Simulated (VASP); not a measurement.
# WSe2 in VASP: single point with PBEsol

Aim: the single point of WSe2 with PBEsol.

Everything below comes from runs of VASP 6.6.1. Logs are shortened: lines on timing, memory, paths and dates and some standing lists are left out, and cuts for length are marked.

## Step 1: The cell of the first run

The cell holds a slab with vacuum, 3 atoms: a = 3.330 Å, b = 3.330 Å, c = 21.560 Å, α = 90.00°, β = 90.00°, γ = 120.00°.

## Step 2: Single point, PBEsol

The input, INCAR:

```
PREC = Accurate
ENCUT = 400
EDIFF = 1E-6
ISMEAR = 0
SIGMA = 0.04
LREAL = F
LASPH = T
NELM = 120
ALGO = Normal
ISIF = 2
LWAVE = F
LCHARG = T
LDIPOL = T
IDIPOL = 3
DIPOL = 0.5 0.5 0.421
GGA = PS
LELF = T
LVHAR = T
LVACPOTAV = T
NBANDS = 20
GGA_COMPAT = F
NELMDL = -8
```

The input, KPOINTS:

```
regular mesh
0
Gamma
  12 12 1
```

The input, POSCAR:

```
WSe2
1.0
    3.3303547932      0.0000000000      0.0000000000
   -1.6651773966      2.8841718545      0.0000000000
    0.0000000000      0.0000000000     21.5600000000
Se W
2 1
Direct
    0.6666666667      0.3333333333      0.3441657255
    0.6666666667      0.3333333333      0.4975847619
    0.3333333333      0.6666666667      0.4208585808
```

Potentials or basis: VASP PAW PBE potentials, release 64 (Se, W_sv).

Started as:

```console
> cat potpaw_PBE.64/Se/POTCAR potpaw_PBE.64/W_sv/POTCAR > POTCAR
> mpirun -np 1 vasp_std > vasp.out
```

OUTCAR:

```text
PREC = Accurate
   ENCUT = 400
   EDIFF = 1E-6
   ISMEAR = 0
   LREAL = F
   LASPH = T
   NELM = 120
   ISIF = 2
   GGA = PS
   NELMDL = -8

 ion  position               nearest neighbor table
   1  0.667  0.333  0.344-   3 2.54   3 2.54   3 2.54
   2  0.667  0.333  0.498-   3 2.54   3 2.54   3 2.54
   3  0.333  0.667  0.421-   1 2.54   1 2.54   1 2.54   2 2.54   2 2.54   2 2.54

  LATTYP: Found a hexagonal cell.
 ALAT       =     3.3303547932
 C/A-ratio  =     6.4737847283

  Lattice vectors:

 A1 = (   3.3303547932,   0.0000000000,   0.0000000000)
 A2 = (  -1.6651773966,   2.8841718545,   0.0000000000)
 A3 = (   0.0000000000,   0.0000000000,  21.5600000000)

Analysis of symmetry for initial positions (statically):
=====================================================================
 Subroutine PRICEL returns:
 Original cell was already a primitive cell.

 Routine SETGRP: Setting up the symmetry group for a
 hexagonal supercell.

 Subroutine GETGRP returns: Found  6 space group operations
 (whereof  6 operations were pure point group operations)
 out of a pool of 24 trial point group operations.

The static configuration has the point symmetry C_3v.

Analysis of symmetry for dynamics (positions and initial velocities):
=====================================================================
 Subroutine PRICEL returns:
 Original cell was already a primitive cell.

 Routine SETGRP: Setting up the symmetry group for a
 hexagonal supercell.

 Subroutine GETGRP returns: Found  6 space group operations
 (whereof  6 operations were pure point group operations)
 out of a pool of 24 trial point group operations.

The dynamic configuration has the point symmetry C_3v.

 Subroutine INISYM returns: Found  6 space group operations
 (whereof  6 operations are pure point group operations),
 and found     1 'primitive' translations

----------------------------------------------------------------------------------------

                                     Primitive cell

  volume of cell :     207.0906

  direct lattice vectors                    reciprocal lattice vectors
     3.330354793  0.000000000  0.000000000     0.300268308  0.173359989  0.000000000
    -1.665177397  2.884171854  0.000000000     0.000000000  0.346719977  0.000000000
     0.000000000  0.000000000 21.560000000     0.000000000  0.000000000  0.046382189

[... 80 lines left out ...]
   LREAL  =      F    real-space projection
   EDIFFG = 0.1E-04   stopping-criterion for IOM
   NSW    =      0    number of steps for IOM
   IBRION =     -1    ionic relax: 0-MD 1-quasi-New 2-CG
   NFREE  =      0    steps in history (QN), initial steepest desc. (CG)
   ISIF   =      2    stress and relaxation
   ISYM   =      2    0-nonsym 1-usesym 2-fastsym
   POTIM  = 0.5000    time-step for ionic-motion
   TEBEG  =    0.0;   TEEND  =   0.0 temperature during run
   PSTRESS=    0.0 pullay stress
   NELECT =      26.0000    total number of electrons
   NUPDOWN=      -1.0000    fix difference up-down
   EMIN   =  10.00;   EMAX   =-10.00  energy-range for DOS
   EFERMI =   0.00;   METHOD = LEGACY
   ISMEAR =     0;   SIGMA  =   0.04  broadening in eV -4-tet -1-fermi 0-gaus
   EFERMI_NEDOS =   21; number of points for ismear=-14 and -15
   IALGO  =     38    algorithm
   IMIX   =      4    mixing-type and parameters
     AMIX     =   0.40;   BMIX     =  1.00
     AMIX_MAG =   1.60;   BMIX_MAG =  1.00
  volume/ion in A,a.u.               =      69.03       465.84
  Fermi-wavevector in a.u.,A,eV,Ry     =   0.819746  1.549095  9.142884  0.671983
  Thomas-Fermi vector in A             =   1.930605
   LORBIT       =      0    0 simple, 1 ext, 2 COOP (PROOUT), +10 PAW based schemes
   GGA     = PS    functional components
   LHFCALC =     F    Hartree Fock is set to
   AEXX    =    0.0000 exact exchange contribution
   IVDW    =     0    specifies the selected vdW correction
   LEPSILON=     F    determine dielectric tensor
   LRPA    =     F    only Hartree local field effects (RPA)
 non-spin polarized calculation
 Gauss-broadening in eV      SIGMA  =   0.04
  energy-cutoff  :      400.00
  volume of cell :      207.09
 maximum number of plane-waves:      3839
 NGX is ok and might be reduce to    24
   NGX = 11   NGY = 11   NGZ = 71

 dipolmoment           0.000000      0.000000      0.000005 electrons x Angstroem

 number of electron      25.9999996 magnetization

 dipolmoment           0.000000      0.000000     -0.000036 electrons x Angstroem

 Free energy of the ion-electron system (eV)
  ---------------------------------------------------
  ext. energy  EPLUGINS =         0.00000000
  ---------------------------------------------------
  free energy    TOTEN  =       -23.20826212 eV

  energy without entropy =      -23.20826212  energy(sigma->0) =      -23.20826212

 E-fermi :  -1.7922     XC(G=0):  -3.6988

 val. band max:       -1.9759945751   @ k =   0.3333   0.3333   0.0000
 cond. band min:      -0.5133430607   @ k =   0.3333   0.3333   0.0000
 fundamental gap:      1.4626515144
 Fermi energy:        -1.7921930367

 k-point     1 :       0.0000    0.0000    0.0000
  band No.  band energies     occupation
      1     -75.9785      2.00000
      2     -40.1996      2.00000
      3     -40.1071      2.00000
      4     -40.1071      2.00000
      5     -16.6884      2.00000
      6     -15.3734      2.00000
[... 426 lines left out ...]
     19       4.3893      0.00000
     20       6.7341      0.00000

------------------------ aborting loop because EDIFF is reached ----------------------------------------

  FORCE on cell =-STRESS in cart. coord.  units (eV):
  Direction    XX          YY          ZZ          XY          YZ          ZX
  --------------------------------------------------------------------------------------
  -------------------------------------------------------------------------------------
  Total       -1.5189071     -1.5189071     -0.0466056      0.0000000      0.0000000      0.0000000
  in kB      -11.7511778    -11.7511778     -0.3605693      0.0000000      0.0000000      0.0000000
  external PRESSURE =      -7.9543083 kB  Pullay stress =       0.0000000 kB

 VOLUME and BASIS-vectors are now :
 -----------------------------------------------------------------------------
  energy-cutoff  :      400.00
  volume of cell :      207.09
      direct lattice vectors                 reciprocal lattice vectors
     3.330354793  0.000000000  0.000000000     0.300268308  0.173359989  0.000000000
    -1.665177397  2.884171854  0.000000000     0.000000000  0.346719977  0.000000000
     0.000000000  0.000000000 21.560000000     0.000000000  0.000000000  0.046382189

 POSITION                                       TOTAL-FORCE (eV/Angst)
 -----------------------------------------------------------------------------------
      1.66518      0.96139      7.42021        -0.000000     -0.000000      0.000459
      1.66518      0.96139     10.72793        -0.000000      0.000000     -0.010808
     -0.00000      1.92278      9.07371         0.000000     -0.000000      0.010350
 -----------------------------------------------------------------------------------
    total drift:                                0.000000     -0.000000      0.000350

  FREE ENERGIE OF THE ION-ELECTRON SYSTEM (eV)
  ---------------------------------------------------
  free  energy   TOTEN  =       -23.2082621168 eV

  energy  without entropy=      -23.2082621168  energy(sigma->0) =      -23.20826212

 vacuum level on the upper side and lower side of the slab         3.239         3.240
```

stdout:

```text
POSCAR found type information on POSCAR SeW
 POSCAR found :  2 types and       3 ions
 scaLAPACK will be used
 -----------------------------------------------------------------------------
|                                                                             |
[... 23 lines left out ...]
|     field-free region was found. Please increase the size of  your cell     |
|     in the dimension of the dipole correction to obtain accurate            |
|     workfunction values.                                                    |
|                                                                             |
 -----------------------------------------------------------------------------
```

Run time: 38 s. Hardware: 1 thread of Intel Xeon 6975P-C (Granite Rapids), shared host; peak memory 0.28 GiB.

What came out:

- Free energy: -23.2083 eV
- Largest force: 0.011 eV/Å
- Band gap on the k mesh: 1.46 eV

Forces in eV/Å, atoms in the order of the input:
```
Se   0.000  0.000  0.000
Se   0.000  0.000 -0.011
W    0.000  0.000  0.010
```

Levels at points of the mesh, in eV from the valence-band top:
```tsv
k point	band 11	band 12	band 13	band 14	band 15	band 16
(0.00, 0.00, 0.00)	-1.31	-1.31	-0.20	2.91	2.91	3.14
(0.50, 0.00, 0.00)	-2.01	-0.99	-0.95	2.31	2.71	3.72
```

Caveat: the PAW data sets were made with another functional, which shifts forces and pressure a little; spin-orbit coupling is left out, which moves the levels of the heavy elements.
